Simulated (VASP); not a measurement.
Input of a VASP 6.6.1 run:

File POSCAR:

```
TiN
1.0
    0.0000000000      2.1220000000      2.1220000000
    2.1220000000      0.0000000000      2.1220000000
    2.1220000000      2.1220000000      0.0000000000
Ti N
1 1
Direct
    0.0000000000      0.0000000000      0.0000000000
    0.5000000000      0.5000000000      0.5000000000
```

File INCAR.step1:

```
ALGO = Normal
EDIFF = 1E-5
ENCUT = 1080
GGA = PE
GGA_COMPAT = F
ISMEAR = -1
LASPH = T
LCHARG = F
LREAL = F
LWAVE = T
NBANDS = 16
NELM = 120
PREC = Accurate
SIGMA = 0.05
```

The input INCAR.step2:

```
ALGO = Normal
EDIFF = 1E-8
ENCUT = 1080
GGA_COMPAT = F
ISIF = 2
ISMEAR = -1
ISTART = 1
LASPH = T
LCHARG = F
LEFG = T
LMIXTAU = T
LREAL = F
LWAVE = F
METAGGA = R2SCAN
NBANDS = 16
NELM = 120
PREC = Accurate
SIGMA = 0.05
```

KPOINTS

```
k-points
0
Gamma
  13 13 13
```

Potentials or basis: VASP PAW PBE potentials, release 64 (Ti_sv, N_h).

The run is started by

```bash
$ cat potpaw_PBE.64/Ti_sv/POTCAR potpaw_PBE.64/N_h/POTCAR > POTCAR
$ cp INCAR.step1 INCAR
$ mpirun -np 1 vasp_std > vasp.out
$ cp INCAR.step2 INCAR
$ mpirun -np 1 vasp_std > vasp.out
```

**Question.** What does it give for the pressure?

**Answer.** -0.9 GPa.

**Question.** Estimate the band gap on the k mesh.

**Answer.** Zero (an odd number of electrons rules out a gap without spin polarisation).

Caveat: the PAW data sets were made with another functional, which shifts forces and pressure a little; an odd number of electrons without spin polarisation forces a metal; a magnetic or distorted state may lie lower.

The VASP run behind this (2 atoms in its input) took 1.8 min of wall time on one MPI rank of Intel Xeon 6975P-C (Granite Rapids). The host was shared, so the time is rough.
